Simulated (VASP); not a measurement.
# Mn (Fd-3m) in VASP: a series of runs, part 2 of 2

VASP 6.6.1. The steps go on from the part before.

**4. Single point, BLYP, collinear spin, antiferromagnetic start (14.51 Å³/atom)**

This run uses another cell than the first one, of 14.51 Å³/atom.

The input, INCAR:

```
SYSTEM = Mn
PREC     = Accurate       ! precision mode
ENCUT    = 520            ! plane-wave cutoff, eV
EDIFF    = 1E-6           ! SCF threshold, eV
ISMEAR   = -1             ! smearing method
SIGMA    = 0.05           ! smearing width, eV
LREAL    = .FALSE.        ! projectors in reciprocal space
LASPH    = .TRUE.         ! aspherical terms in the spheres
NELM     = 150            ! most SCF steps
ALGO     = Normal         ! electronic algorithm
ISIF     = 2              ! what is computed and relaxed
LWAVE    = .FALSE.        ! write WAVECAR
LCHARG   = .FALSE.        ! write CHGCAR
ISPIN    = 2              ! spin polarisation
MAGMOM   = -1.53 1.53     ! initial moments
LORBIT   = 11             ! projections on sites
LMAXMIX  = 4              ! l up to which the mixer works
GGA      = B5             ! functional
ALDAX    = 1.0          
AGGAX    = 1.0          
AGGAC    = 1.0          
ALDAC    = 0.0          
NBANDS   = 24             ! bands
```

The input, KPOINTS:

```
Automatic mesh
0
G
  12 12 12
  0 0 0
```

The input, POSCAR:

```
Mn
1.0
    0.0000000000      2.4388391365      2.4388391365
    2.4388391365      0.0000000000      2.4388391365
    2.4388391365      2.4388391365      0.0000000000
Mn
2
Direct
    0.1250000000      0.1250000000      0.1250000000
    0.8750000000      0.8750000000      0.8750000000
```

Launch:

```sh
cat potpaw_PBE.64/Mn_pv/POTCAR > POTCAR
mpirun -np 1 vasp_std > vasp.out
```

Wall time 70 s (1 thread of Intel Xeon 6975P-C (Granite Rapids), shared host); peak memory 0.22 GiB.

Results (log left out):

| Item | Value |
| --- | --- |
| Free energy | -13.5624 eV |
| Pressure | 18.3 GPa |
| Band gap on the k mesh | zero (filled and empty bands overlap) |
| Net moment | 0.00 μB per cell |
| Site moments | Mn -1.14, +1.14 μB |
| Valence electrons inside the program's atomic spheres | Mn 12.16 |

Levels at points of the mesh, in eV from the Fermi level:
Spin up:
```csv
k point,band 10,band 11,band 12,band 13,band 14,band 15,band 16,band 17
"(0.00, 0.00, 0.00)",-2.07,-2.07,-2.07,0.28,0.28,0.28,2.27,2.27
"(0.50, 0.00, 0.00)",-2.39,-2.11,-2.11,-0.53,0.99,0.99,1.92,1.92
"(0.50, 0.50, 0.00)",-2.03,-0.81,-0.74,-0.63,0.44,2.12,2.12,3.34
```
Spin down:
```tsv
k point	band 10	band 11	band 12	band 13	band 14	band 15	band 16	band 17
(0.00, 0.00, 0.00)	-2.07	-2.07	-2.07	0.28	0.28	0.28	2.27	2.27
(0.50, 0.00, 0.00)	-2.39	-2.11	-2.11	-0.53	0.99	0.99	1.92	1.92
(0.50, 0.50, 0.00)	-2.03	-0.81	-0.74	-0.63	0.44	2.12	2.12	3.34
```

Caveat: the cell stands under pressure; the antiferromagnetic order is the one typed at the start, and another may lie lower; the PAW data sets were made with another functional, which shifts forces and pressure a little.

**5. Single point, BLYP, collinear spin, antiferromagnetic start (15.14 Å³/atom)**

This run uses another cell than the first one, of 15.14 Å³/atom.

The input, INCAR:

```
SYSTEM = Mn
AGGAC = 1.0 ; AGGAX = 1.0
ALDAC = 0.0 ; ALDAX = 1.0
ALGO = Normal ; EDIFF = 1E-7
ENCUT = 520 ; GGA = B5
ISIF = 2 ; ISMEAR = -1
ISPIN = 2 ; LASPH = .True.
LCHARG = .False. ; LMAXMIX = 4
LORBIT = 11 ; LREAL = .False.
LWAVE = .False. ; MAGMOM = -1.53 1.53
NBANDS = 24 ; NELM = 150
PREC = Accurate ; SIGMA = 0.05
```

The input, KPOINTS:

```
k-points
0
Gamma
  12 12 12
  0 0 0
```

The input, POSCAR:

```
Mn
1.0
    0.0000000000      2.4736844034      2.4736844034
    2.4736844034      0.0000000000      2.4736844034
    2.4736844034      2.4736844034      0.0000000000
Mn
2
Direct
    0.1250000000      0.1250000000      0.1250000000
    0.8750000000      0.8750000000      0.8750000000
```

Launch:

```sh
cat potpaw_PBE.64/Mn_pv/POTCAR > POTCAR
mpirun -np 1 vasp_std > vasp.out
```

It took 68 s on 1 thread of Intel Xeon 6975P-C (Granite Rapids), shared host; peak memory 0.21 GiB.

It converged, with:

| Quantity | Value |
| --- | --- |
| Free energy | -13.6836 eV |
| Pressure | 12.6 GPa |
| Band gap on the k mesh | zero (filled and empty bands overlap) |
| Net moment | 0.00 μB per cell |
| Site moments | Mn -1.42, +1.42 μB |
| Valence electrons inside the program's atomic spheres | Mn 12.09 |

Levels at points of the mesh, in eV from the Fermi level:
Spin up:
| k point | band 9 | band 10 | band 11 | band 12 | band 13 | band 14 | band 15 | band 16 | band 17 | band 18 |
| --- | --- | --- | --- | --- | --- | --- | --- | --- | --- | --- |
| (0.00, 0.00, 0.00) | -2.50 | -2.12 | -2.12 | -2.12 | 0.23 | 0.23 | 0.23 | 2.11 | 2.11 | 14.42 |
| (0.50, 0.00, 0.00) | -2.38 | -2.38 | -2.13 | -2.13 | -0.64 | 0.89 | 0.89 | 1.79 | 1.79 | 3.17 |
| (0.50, 0.50, 0.00) | -2.04 | -2.04 | -0.94 | -0.93 | -0.72 | 0.52 | 1.97 | 1.97 | 3.06 | 3.68 |
Spin down:
```
           k point  band 11  band 12  band 13  band 14  band 15  band 16
(0.00, 0.00, 0.00)    -2.12    -2.12     0.23     0.23     0.23     2.11
(0.50, 0.00, 0.00)    -2.13    -2.13    -0.64     0.89     0.89     1.79
(0.50, 0.50, 0.00)    -0.94    -0.93    -0.72     0.52     1.97     1.97
```

Caveat: the cell stands under pressure; the antiferromagnetic order is the one typed at the start, and another may lie lower; the PAW data sets were made with another functional, which shifts forces and pressure a little.

**6. Single point, BLYP, collinear spin, antiferromagnetic start (15.77 Å³/atom)**

The input, INCAR:

```
PREC = Accurate
ENCUT = 520
EDIFF = 1E-6
ISMEAR = -1
SIGMA = 0.05
LREAL = False
LASPH = True
NELM = 150
ALGO = Normal
ISIF = 2
LWAVE = False
LCHARG = True
ISPIN = 2
MAGMOM = -1.53 1.53
LORBIT = 11
LMAXMIX = 4
GGA = B5
ALDAX = 1.0
AGGAX = 1.0
AGGAC = 1.0
ALDAC = 0.0
LELF = True
LVHAR = True
NBANDS = 24
```

The input, KPOINTS:

```
Automatic mesh
0
Gamma
  12 12 12
```

The input, POSCAR:

```
Mn
1.0
    0.0000000000      2.5075747024      2.5075747024
    2.5075747024      0.0000000000      2.5075747024
    2.5075747024      2.5075747024      0.0000000000
Mn
2
Direct
    0.1250000000      0.1250000000      0.1250000000
    0.8750000000      0.8750000000      0.8750000000
```

Potentials or basis: VASP PAW PBE potentials, release 64 (Mn_pv).

Launch:

```sh
cat potpaw_PBE.64/Mn_pv/POTCAR > POTCAR
mpirun -np 1 vasp_std > vasp.out
```

Wall time 62 s (1 thread of Intel Xeon 6975P-C (Granite Rapids), shared host); peak memory 0.22 GiB.

Results (log left out):

* Free energy: -13.7653 eV
* Pressure: 8.2 GPa
* Band gap on the k mesh: zero (filled and empty bands overlap)
* Net moment: 0.00 μB per cell
* Site moments: Mn -1.67, +1.67 μB
* Valence electrons inside the program's atomic spheres: Mn 12.02

Levels at points of the mesh, in eV from the Fermi level:
Spin up:
```
           k point  band 11  band 12  band 13  band 14  band 15  band 16
(0.00, 0.00, 0.00)    -2.17    -2.17     0.19     0.19     0.19     1.97
(0.50, 0.00, 0.00)    -2.15    -2.15    -0.74     0.81     0.81     1.68
(0.50, 0.50, 0.00)    -1.10    -1.05    -0.82     0.57     1.83     1.83
```
Spin down:
```csv
k point,band 10,band 11,band 12,band 13,band 14,band 15,band 16,band 17
"(0.00, 0.00, 0.00)",-2.17,-2.17,-2.17,0.19,0.19,0.19,1.97,1.97
"(0.50, 0.00, 0.00)",-2.32,-2.15,-2.15,-0.74,0.81,0.81,1.68,1.68
"(0.50, 0.50, 0.00)",-2.07,-1.10,-1.05,-0.82,0.57,1.83,1.83,2.81
```

Caveat: the cell stands under pressure; the antiferromagnetic order is the one typed at the start, and another may lie lower; the PAW data sets were made with another functional, which shifts forces and pressure a little.

**7. Summary**

| cell | gap on the mesh (eV) | pressure (GPa) | moment (μB) |
| --- | --- | --- | --- |
| a = 3.398 Å, angles 60.0°, 2 atoms | none | 25.6 | 0.00 |
| a = 3.449 Å, angles 60.0°, 2 atoms | none | 18.3 | 0.00 |
| a = 3.498 Å, angles 60.0°, 2 atoms | none | 12.6 | 0.00 |
| a = 3.546 Å, angles 60.0°, 2 atoms | none | 8.2 | 0.00 |

Alike in all rows: task single point; level BLYP; potentials or basis VASP PAW PBE potentials, release 64 (Mn_pv); spin collinear, antiferromagnetic start; k mesh 12 × 12 × 12; cutoff (eV) 520; smearing fermi-dirac 0.05 eV.

Caveats: the cell stands under pressure; the antiferromagnetic order is the one typed at the start, and another may lie lower; the PAW data sets were made with another functional, which shifts forces and pressure a little; atoms lie so close that the PAW spheres overlap strongly, which falsifies energies and pressures (at least some runs).

Total energies depend on the potentials used, so only differences within one code and one set of settings carry meaning.
